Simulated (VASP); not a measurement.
A run of VASP 6.6.1 is set up as follows.

Contents of INCAR:

```
SYSTEM = GaAs
PREC     = Accurate       ! precision mode
ENCUT    = 500            ! plane-wave cutoff, eV
EDIFF    = 1E-6           ! SCF threshold, eV
ISMEAR   = 0              ! smearing method
SIGMA    = 0.02           ! smearing width, eV
LREAL    = .FALSE.        ! projectors in reciprocal space
LASPH    = .TRUE.         ! aspherical terms in the spheres
NELM     = 120            ! most SCF steps
ALGO     = Normal         ! electronic algorithm
ISIF     = 2              ! what is computed and relaxed
LWAVE    = .FALSE.        ! write WAVECAR
LCHARG   = .TRUE.         ! write CHGCAR
GGA      = PS             ! functional
LELF     = .TRUE.         ! ELF
LVHAR    = .TRUE.       
NBANDS   = 16             ! bands
GGA_COMPAT= .FALSE.
```

Contents of KPOINTS:

```
Automatic mesh
0
G
  10 10 10
  0 0 0
```

File POSCAR:

```
GaAs
1.0
    0.0176857123      2.8403253932      2.8226396809
    2.8403253932      0.0176857123      2.8226396809
    2.8580111055      2.8580111055      0.0000000000
Ga As
1 1
Direct
    0.0008560168      0.0008560168     -0.0008560168
    0.2491439832      0.2491439832      0.2508560168
```

Potentials or basis: VASP PAW PBE potentials, release 64 (Ga_d, As).

Run with:

```console
$ cat potpaw_PBE.64/Ga_d/POTCAR potpaw_PBE.64/As/POTCAR > POTCAR
$ mpirun -np 1 vasp_std > vasp.out
```

Predict the band gap on the k mesh.

0.36 eV.

Estimate the pressure.

-0.2 GPa.

Stress tensor (GPa, compression positive):
```
-0.32 -0.68  0.00
-0.68 -0.32  0.00
 0.00  0.00  0.04
```

Caveat: the cell differs from its parent crystal (strained cell); semilocal functionals underestimate gaps, and a narrow one can read as zero; the PAW data sets were made with another functional, which shifts forces and pressure a little. A k mesh can miss the band edges.

Time and hardware: the PBEsol single point behind this (2 atoms in its input) took 2 min on one MPI rank of Intel Xeon 8259CL. The host was shared with other jobs, which can slow a run.
